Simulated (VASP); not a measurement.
A run of VASP 6.6.1 is set up as follows.

Contents of INCAR:

```
SYSTEM = GePbSe2
PREC = Accurate
ENCUT = 520
EDIFF = 1E-7
ISMEAR = -1
SIGMA = 0.02
LREAL = .FALSE.
LASPH = .TRUE.
NELM = 60
ALGO = Normal
ISIF = 2
LWAVE = .FALSE.
LCHARG = .FALSE.
GGA = PE
NBANDS = 28
```

KPOINTS

```
Automatic mesh
0
G
  4 4 4
  0 0 0
```

The input POSCAR:

```
GePbSe2
1.0
    2.0796469279      1.2006847137      6.8689716582
   -2.0796469279      1.2006847137      6.8689716582
    0.0000000000     -2.4013694273      6.8689716582
Ge Pb Se
1 1 2
Direct
    0.9946251925      0.0035382092      0.0023355583
    0.4974079984      0.4945714592      0.5077526003
    0.2661530914      0.2500777665      0.2577385606
    0.7654879790      0.7314918236      0.7351304408
```

Potentials or basis: VASP PAW PBE potentials, release 64 (Ge_d, Pb_d, Se).

The run is started by

```bash
$ cat potpaw_PBE.64/Ge_d/POTCAR potpaw_PBE.64/Pb_d/POTCAR potpaw_PBE.64/Se/POTCAR > POTCAR
$ mpirun -np 1 vasp_std > vasp.out
```

(1) What does it give for the largest force?

(2) Estimate the band gap on the k mesh.

(3) What does it give for the pressure?

## Answers

(1) 0.334 eV/Å.

(2) 0.17 eV, indirect (least direct gap 0.21 eV).

(3) 1.1 GPa.

Caveat: the k points lie up to 0.44 Å⁻¹ apart; spin-orbit coupling is left out, which moves the levels of the heavy elements.

Run time: the PBE single point behind this (4 atoms in its input) took 3.7 min on one MPI rank of Intel Xeon Platinum 8488C (Sapphire Rapids). The host was shared, so the time is rough.
